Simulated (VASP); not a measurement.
# MoS2 in VASP: single point with PBEsol+D4

Aim: the single point of MoS2 with PBEsol+D4.

Everything below comes from runs of VASP 6.6.1. Logs are shortened: lines on timing, memory, paths and dates and some standing lists are left out, and cuts for length are marked.

## (1) The cell of the first run

The cell holds a slab with vacuum, 3 atoms: a = 3.272 Å, b = 3.272 Å, c = 25.920 Å, α = 90.00°, β = 90.00°, γ = 120.00°.

## (2) Single point, PBEsol+D4

INCAR

```
PREC     = Accurate       # precision mode
ENCUT    = 400            # plane-wave cutoff, eV
EDIFF    = 1E-6           # SCF threshold, eV
ISMEAR   = 0              # smearing method
SIGMA    = 0.04           # smearing width, eV
LREAL    = F              # projectors in reciprocal space
LASPH    = T              # aspherical terms in the spheres
NELM     = 120            # most SCF steps
ALGO     = Normal         # electronic algorithm
ISIF     = 2              # what is computed and relaxed
LWAVE    = F              # write WAVECAR
LCHARG   = F              # write CHGCAR
LDIPOL   = T            
IDIPOL   = 3            
DIPOL    = 0.5 0.5 0.365
GGA      = PS             # functional
IVDW     = 13             # dispersion correction
NBANDS   = 20             # bands
GGA_COMPAT= F            
NELMDL   = -8
```

KPOINTS

```
regular mesh
0
Gamma
  12 12 1
```

POSCAR

```
MoS2
1.0
    3.2724965636      0.0000000000      0.0000000000
   -1.6362482818      2.8340651578      0.0000000000
    0.0000000000      0.0000000000     25.9200000000
S Mo
2 1
Direct
    0.6666666667      0.3333333333      0.3070084326
    0.6666666667      0.3333333333      0.4236118430
    0.3333333333      0.6666666667      0.3653839195
```

Potentials or basis: VASP PAW PBE potentials, release 64 (S, Mo_sv).

Command:

```console
cat potpaw_PBE.64/S/POTCAR potpaw_PBE.64/Mo_sv/POTCAR > POTCAR
mpirun -np 1 vasp_std > vasp.out
```

OUTCAR:

```text
PREC = Accurate
   ENCUT = 400
   EDIFF = 1E-6
   ISMEAR = 0
   LREAL = F
   LASPH = T
   NELM = 120
   ISIF = 2
   GGA = PS
   IVDW = 13
   NELMDL = -8

 ion  position               nearest neighbor table
   1  0.667  0.333  0.307-   3 2.42   3 2.42   3 2.42
   2  0.667  0.333  0.424-   3 2.42   3 2.42   3 2.42
   3  0.333  0.667  0.365-   2 2.42   2 2.42   2 2.42   1 2.42   1 2.42   1 2.42

  LATTYP: Found a hexagonal cell.
 ALAT       =     3.2724965636
 C/A-ratio  =     7.9205583554

  Lattice vectors:

 A1 = (   3.2724965636,   0.0000000000,   0.0000000000)
 A2 = (  -1.6362482818,   2.8340651578,   0.0000000000)
 A3 = (   0.0000000000,   0.0000000000,  25.9200000000)

Analysis of symmetry for initial positions (statically):
=====================================================================
 Subroutine PRICEL returns:
 Original cell was already a primitive cell.

 Routine SETGRP: Setting up the symmetry group for a
 hexagonal supercell.

 Subroutine GETGRP returns: Found  6 space group operations
 (whereof  6 operations were pure point group operations)
 out of a pool of 24 trial point group operations.

The static configuration has the point symmetry C_3v.

Analysis of symmetry for dynamics (positions and initial velocities):
=====================================================================
 Subroutine PRICEL returns:
 Original cell was already a primitive cell.

 Routine SETGRP: Setting up the symmetry group for a
 hexagonal supercell.

 Subroutine GETGRP returns: Found  6 space group operations
 (whereof  6 operations were pure point group operations)
 out of a pool of 24 trial point group operations.

The dynamic configuration has the point symmetry C_3v.

 Subroutine INISYM returns: Found  6 space group operations
 (whereof  6 operations are pure point group operations),
 and found     1 'primitive' translations

----------------------------------------------------------------------------------------

                                     Primitive cell

  volume of cell :     240.3942

  direct lattice vectors                    reciprocal lattice vectors
     3.272496564  0.000000000  0.000000000     0.305577097  0.176425019  0.000000000
    -1.636248282  2.834065158  0.000000000     0.000000000  0.352850038  0.000000000
     0.000000000  0.000000000 25.920000000     0.000000000  0.000000000  0.038580247

  length of vectors
     3.272496564  3.272496564 25.920000000     0.352850038  0.352850038  0.038580247

  position of ions in fractional coordinates (direct lattice)
     0.666666667  0.333333333  0.307008433
     0.666666667  0.333333333  0.423611843
     0.333333333  0.666666667  0.365383919

  ion indices of the primitive-cell ions
   primitive index   ion index
                 1           1
                 2           2
                 3           3

----------------------------------------------------------------------------------------

 KPOINTS: regular mesh

Automatic generation of k-mesh.
 Grid dimensions read from file:
 generate k-points for:   12   12    1

 Generating k-lattice:

  Cartesian coordinates                     Fractional coordinates (reciprocal lattice)
     0.025464758  0.014702085  0.000000000     0.083333333  0.000000000  0.000000000
     0.000000000  0.029404170  0.000000000     0.000000000  0.083333333  0.000000000
     0.000000000  0.000000000  0.038580247     0.000000000  0.000000000  1.000000000

  Length of vectors
     0.029404170  0.029404170  0.038580247

  Shift w.r.t. Gamma in fractional coordinates (k-lattice)
     0.000000000  0.000000000  0.000000000

 Subroutine IBZKPT returns following result:
 ===========================================

 Found     19 irreducible k-points:

 Following reciprocal coordinates:
            Coordinates               Weight
  0.000000  0.000000  0.000000      1.000000
  0.083333 -0.000000  0.000000      6.000000
  0.166667 -0.000000  0.000000      6.000000
  0.250000 -0.000000  0.000000      6.000000
  0.333333 -0.000000  0.000000      6.000000
  0.416667 -0.000000  0.000000      6.000000
[... 11 lines left out ...]
  0.333333  0.250000  0.000000     12.000000
  0.333333  0.333333  0.000000      2.000000
   k-points           NKPTS =     19   k-points in BZ     NKDIM =     19   number of bands    NBANDS=     20
   number of dos      NEDOS =    301   number of ions     NIONS =      3
   total plane-waves  NPLWV = 103680
   dimension x,y,z NGX =    24 NGY =   24 NGZ =  180
   dimension x,y,z NGXF=    48 NGYF=   48 NGZF=  360
   ions per type =               2   1
   NGX,Y,Z   is equivalent  to a cutoff of  12.19, 12.19, 11.54 a.u.
   NGXF,Y,Z  is equivalent  to a cutoff of  24.38, 24.38, 23.09 a.u.
 SYSTEM =  unknown system
   PREC   = accura    normal or accurate (medium, high low for compatibility)
   ISTART =      0    job   : 0-new  1-cont  2-samecut
   ICHARG =      2    charge: 1-file 2-atom 10-const
   ISPIN  =      1    spin polarized calculation?
   LNONCOLLINEAR =      F non collinear calculations
   LSORBIT =      F    spin-orbit coupling
   LASPH  =      T    aspherical Exc in radial PAW
   ENCUT  =  400.0 eV  29.40 Ry    5.42 a.u.   5.34  5.34 42.27*2*pi/ulx,y,z
   NELM   =    120;   NELMIN=  2; NELMDL= -8     # of ELM steps
   EDIFF  = 0.1E-05   stopping-criterion for ELM
   LREAL  =      F    real-space projection
   EDIFFG = 0.1E-04   stopping-criterion for IOM
   NSW    =      0    number of steps for IOM
   IBRION =     -1    ionic relax: 0-MD 1-quasi-New 2-CG
   NFREE  =      0    steps in history (QN), initial steepest desc. (CG)
   ISIF   =      2    stress and relaxation
   ISYM   =      2    0-nonsym 1-usesym 2-fastsym
   POTIM  = 0.5000    time-step for ionic-motion
   TEBEG  =    0.0;   TEEND  =   0.0 temperature during run
   PSTRESS=    0.0 pullay stress
   NELECT =      26.0000    total number of electrons
   NUPDOWN=      -1.0000    fix difference up-down
   EMIN   =  10.00;   EMAX   =-10.00  energy-range for DOS
   EFERMI =   0.00;   METHOD = LEGACY
   ISMEAR =     0;   SIGMA  =   0.04  broadening in eV -4-tet -1-fermi 0-gaus
   EFERMI_NEDOS =   21; number of points for ismear=-14 and -15
   IALGO  =     38    algorithm
   IMIX   =      4    mixing-type and parameters
     AMIX     =   0.40;   BMIX     =  1.00
     AMIX_MAG =   1.60;   BMIX_MAG =  1.00
  volume/ion in A,a.u.               =      80.13       540.75
  Fermi-wavevector in a.u.,A,eV,Ry     =   0.779994  1.473975  8.277658  0.608391
  Thomas-Fermi vector in A             =   1.883213
   LORBIT       =      0    0 simple, 1 ext, 2 COOP (PROOUT), +10 PAW based schemes
   GGA     = PS    functional components
   LHFCALC =     F    Hartree Fock is set to
   AEXX    =    0.0000 exact exchange contribution
   IVDW    =    13    specifies the selected vdW correction
   LEPSILON=     F    determine dielectric tensor
   LRPA    =     F    only Hartree local field effects (RPA)
 non-spin polarized calculation
 Gauss-broadening in eV      SIGMA  =   0.04
  energy-cutoff  :      400.00
  volume of cell :      240.39
 maximum number of plane-waves:      4441
 NGX is ok and might be reduce to    24
   NGX = 11   NGY = 11   NGZ = 85

 dipolmoment           0.000000      0.000000     -0.000001 electrons x Angstroem

 number of electron      26.0000005 magnetization

 dipolmoment           0.000000      0.000000      0.000165 electrons x Angstroem

 Free energy of the ion-electron system (eV)
  ---------------------------------------------------
  ext. energy  EPLUGINS =         0.00000000
  ---------------------------------------------------
  free energy    TOTEN  =       -23.27275386 eV

  energy without entropy =      -23.27275386  energy(sigma->0) =      -23.27275386

 E-fermi :  -2.4738     XC(G=0):  -2.8742

 val. band max:       -2.8435732119   @ k =   0.0000   0.0000   0.0000
 cond. band min:      -1.9517797979   @ k =   0.3333   0.3333   0.0000
 fundamental gap:      0.8917934140
 Fermi energy:        -2.4737663455

 k-point     1 :       0.0000    0.0000    0.0000
  band No.  band energies     occupation
      1     -64.0283      2.00000
      2     -38.1564      2.00000
      3     -38.0461      2.00000
      4     -38.0461      2.00000
      5     -17.1221      2.00000
      6     -15.6755      2.00000
[... 12 lines left out ...]
     19       2.6044      0.00000
     20       2.7074      0.00000

 k-point     2 :       0.0833   -0.0000    0.0000
  band No.  band energies     occupation
      1     -64.0265      2.00000
      2     -38.1525      2.00000
      3     -38.0658      2.00000
      4     -38.0505      2.00000
      5     -17.0295      2.00000
      6     -15.6426      2.00000
[... 12 lines left out ...]
     19       2.7321      0.00000
     20       2.9745      0.00000

 k-point     3 :       0.1667   -0.0000    0.0000
  band No.  band energies     occupation
      1     -64.0217      2.00000
      2     -38.1420      2.00000
      3     -38.1197      2.00000
      4     -38.0628      2.00000
      5     -16.7675      2.00000
      6     -15.5499      2.00000
[... 12 lines left out ...]
     19       3.1040      0.00000
     20       3.5150      0.00000

 k-point     4 :       0.2500   -0.0000    0.0000
  band No.  band energies     occupation
      1     -64.0151      2.00000
      2     -38.1924      2.00000
      3     -38.1277      2.00000
      4     -38.0797      2.00000
      5     -16.3843      2.00000
      6     -15.4149      2.00000
[... 314 lines left out ...]
 k-point    18 :       0.3333    0.2500    0.0000
  band No.  band energies     occupation
      1     -63.9994      2.00000
      2     -38.2865      2.00000
      3     -38.1958      2.00000
      4     -38.0938      2.00000
      5     -15.3268      2.00000
      6     -15.0162      2.00000
[... 12 lines left out ...]
     19       4.9530      0.00000
     20       6.0675      0.00000

 k-point    19 :       0.3333    0.3333    0.0000
  band No.  band energies     occupation
      1     -63.9985      2.00000
      2     -38.2666      2.00000
      3     -38.2278      2.00000
      4     -38.0918      2.00000
      5     -15.2621      2.00000
      6     -14.9856      2.00000
[... 12 lines left out ...]
     19       4.5273      0.00000
     20       6.3633      0.00000

------------------------ aborting loop because EDIFF is reached ----------------------------------------

 vacuum level on the upper side and lower side of the slab       (xc-potential included)        -0.006        -0.009

  DFT-D4 for vdW energy calculation

  Edisp (eV):   -0.47313

  FORCE on cell =-STRESS in cart. coord.  units (eV):
  Direction    XX          YY          ZZ          XY          YZ          ZX
  --------------------------------------------------------------------------------------
  -------------------------------------------------------------------------------------
  Total      -4.08914    -4.08914     0.02829     0.00000     0.00000     0.00000
  in kB     -27.25329   -27.25329     0.18855     0.00000     0.00000     0.00000
  external pressure =      -18.11 kB  Pullay stress =        0.00 kB

 VOLUME and BASIS-vectors are now :
 -----------------------------------------------------------------------------
  energy-cutoff  :      400.00
  volume of cell :      240.39
      direct lattice vectors                 reciprocal lattice vectors
     3.272496564  0.000000000  0.000000000     0.305577097  0.176425019  0.000000000
    -1.636248282  2.834065158  0.000000000     0.000000000  0.352850038  0.000000000
     0.000000000  0.000000000 25.920000000     0.000000000  0.000000000  0.038580247

 POSITION                                       TOTAL-FORCE (eV/Angst)
 -----------------------------------------------------------------------------------
      1.63625      0.94469      7.95766        -0.000000      0.000000     -0.015666
      1.63625      0.94469     10.98002        -0.000000     -0.000000      0.071207
     -0.00000      1.88938      9.47075         0.000000     -0.000000     -0.055541
 -----------------------------------------------------------------------------------
    total drift:                               -0.000000     -0.000000     -0.000138

  FREE ENERGIE OF THE ION-ELECTRON SYSTEM (eV)
  ---------------------------------------------------
  free  energy   TOTEN  =       -23.7458807851 eV

  energy  without entropy=      -23.7458807851  energy(sigma->0) =      -23.74588079

 vacuum level on the upper side and lower side of the slab         2.858         2.855
```

Wall time 2.1 min (1 thread of Intel Xeon (Emerald Rapids), shared host); peak memory 0.3 GiB.

What came out:

```
Free energy                : -23.7459 eV
Largest force              : 0.071 eV/Å
Band gap on the k mesh     : 0.89 eV (least direct gap 1.36 eV)
Dispersion energy per atom : -0.158 eV
```

Forces in eV/Å, atoms in the order of the input:
```
S    0.000  0.000 -0.016
S    0.000  0.000  0.071
Mo   0.000  0.000 -0.056
```

Caveat: the PAW data sets were made with another functional, which shifts forces and pressure a little.
